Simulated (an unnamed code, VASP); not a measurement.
**Two plane-wave programs on AlGa3Sb2**

Contents of INCAR:

```
PREC     = Accurate       # precision mode
ENCUT    = 500            # plane-wave cutoff, eV
EDIFF    = 1E-7           # SCF threshold, eV
ISMEAR   = 0              # smearing method
SIGMA    = 0.1            # smearing width, eV
LREAL    = F              # projectors in reciprocal space
LASPH    = T              # aspherical terms in the spheres
NELM     = 120            # most SCF steps
ALGO     = Normal         # electronic algorithm
ISIF     = 3              # what is computed and relaxed
LWAVE    = F              # write WAVECAR
LCHARG   = F              # write CHGCAR
GGA      = PE             # functional
IBRION   = 2              # ionic algorithm
NSW      = 100            # ionic steps
EDIFFG   = -0.01          # ionic threshold
GGA_COMPAT= F            
NELMIN   = 4
```

File KPOINTS:

```
regular mesh
0
Gamma
  12 12 4
```

File POSCAR:

```
AlGa3Sb2
1.0
    4.2995892961      0.0000000000      0.0000000000
   -2.1497946480      3.7235535562      0.0000000000
    0.0000000000      0.0000000000      8.8242928606
Al Ga Sb
1 3 2
Direct
    0.3333333333      0.6666666667      0.5819431064
    0.6666666667      0.3333333333      0.4275907579
    0.6666666667      0.3333333333      0.0851618613
    0.3333333333      0.6666666667      0.9269981085
    0.0000000000      0.0000000000      0.7327281411
    0.0000000000      0.0000000000      0.2455780348
```

Input for the unnamed code:

```yaml
crystal:
  lattice:
    - [4.2995892961, 0.0, 0.0]
    - [-2.149794648, 3.7235535562, 0.0]
    - [0.0, 0.0, 8.8242928606]
  atoms:
    - { symbol: Al, position: [0.3333333333, 0.6666666667, 0.5819431064] }
    - { symbol: Ga, position: [0.6666666667, 0.3333333333, 0.4275907579] }
    - { symbol: Ga, position: [0.6666666667, 0.3333333333, 0.0851618613] }
    - { symbol: Ga, position: [0.3333333333, 0.6666666667, 0.9269981085] }
    - { symbol: Sb, position: [0.0, 0.0, 0.7327281411] }
    - { symbol: Sb, position: [0.0, 0.0, 0.2455780348] }
basis:
  ecutwfc: 420
kpoints:
  mp_grid: { grid: [12, 12, 4] }
hamiltonian:
  xc: pbe
scf:
  occupations: { method: gaussian, width: 0.1 }
output:
  forces: true
  stress: true
  eigenvalues: true
relax:
  adjacent_minimum: "off"
  f_tol: 0.01
  max_steps: 80
  cell: { stress_tol: 0.05 }
```

Change from the starting cell: species swapped into the Sr2AlIn3 type (P3m1, No. 156).

Alike in both runs: task relaxation of cell and atoms; functional PBE; k mesh 12 × 12 × 4; occupations gaussian, width 0.1 eV; no spin polarisation.

```csv
,VASP,unnamed code
version,VASP 6.6.1,unnamed code
potentials or method,"VASP PAW PBE potentials, release 64 (Al, Ga_d, Sb), cutoff 500 eV","scalar-relativistic, plane waves, PAW"
valence electrons in the cell,52,72
```

The unnamed code gave:

- gap on the k mesh at the Fermi level, each at its own relaxed structure (eV): none
- relaxed volume (Å³/atom): 23.60
- relaxed cell length with the largest relative difference (Å): 4.121

Question: What did VASP give for the same quantities?

Answer: gap on the k mesh at the Fermi level, each at its own relaxed structure (eV): none; relaxed volume (Å³/atom): 23.64; relaxed cell length with the largest relative difference (Å): 4.125.

A gap of «none» marks a metal or a gap that the smearing closes. VASP's potentials hold 52 valence electrons a cell and the unnamed code's 72, so a difference there can come from the potentials and not from the codes.

Spin-orbit coupling is off throughout.

Cost of the runs:

|  | unnamed code | VASP |
| --- | --- | --- |
| wall time | 6.7 min | not given |
| run on | 1 thread | 1 core |
| processor | Arm Neoverse V2 | Intel Xeon Platinum 8559C (Emerald Rapids) |
| launch command | `dft run input.yaml --threads 1 --pin off --max-ram 2560MiB --backend cpu --events-out ev --progress --plain --runs-dir out` | `mpirun -np 1 vasp_std > vasp.out` |

Each run was timed once on a shared host, so it is rough. The unnamed code's time covers its whole relaxation, of 10 steps. The unnamed code was a development build.
